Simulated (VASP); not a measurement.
Set up this calculation in VASP 6.6.1, as the native input.

| Quantity | Value |
| --- | --- |
| Task | single point |
| Functional | PBEsol |
| Dispersion | D3(BJ) |
| Potentials or basis | VASP PAW PBE potentials, release 64 (Al) |
| Cutoff | 500 eV |
| k mesh | 17 × 17 × 9 |
| Occupations | gaussian, width 0.1 eV |
| Spin | no spin polarisation |
| Dipole correction | no |
| Further INCAR settings | ALGO = Normal; EDIFF = 1e-06; NBANDS = 10 |

The structure of Al lies in POSCAR:

```
Al
1.0
    2.7496754636      0.0000000000      0.0000000000
   -1.3748377318      2.3812888036      0.0000000000
    0.0000000000      0.0000000000      4.4834101720
Al
2
Direct
    0.3333333333      0.6666666667      0.2500000000
    0.6666666667      0.3333333333      0.7500000000
```

This isn't the form of Al at room conditions, which is fcc.

These files were run (other wordings do the same):

INCAR

```
SYSTEM = Al
ALGO = Normal
EDIFF = 1E-6
ENCUT = 500
GGA = PS
GGA_COMPAT = .False.
ISIF = 2
ISMEAR = 0
IVDW = 12
LASPH = .True.
LCHARG = .False.
LREAL = .False.
LWAVE = .False.
NBANDS = 10
NELM = 120
PREC = Accurate
SIGMA = 0.1
```

KPOINTS

```
k-points
0
Gamma
  17 17 9
  0 0 0
```

Potentials or basis: VASP PAW PBE potentials, release 64 (Al).

Run with:

```sh
$ cat potpaw_PBE.64/Al/POTCAR > POTCAR
$ mpirun -np 1 vasp_std > vasp.out
```

It gave:

- Pressure: 6.6 GPa
- Band gap on the k mesh: zero (bands 3 and 4 overlap by 6.69 eV)
- Dispersion energy per atom: -0.358 eV

Caveat: the cell stands under pressure; the PAW data sets were made with another functional, which shifts forces and pressure a little.

Wall time 25 s on 1 thread of Intel Xeon 8481C, on a shared host, peak memory 0.17 GiB.
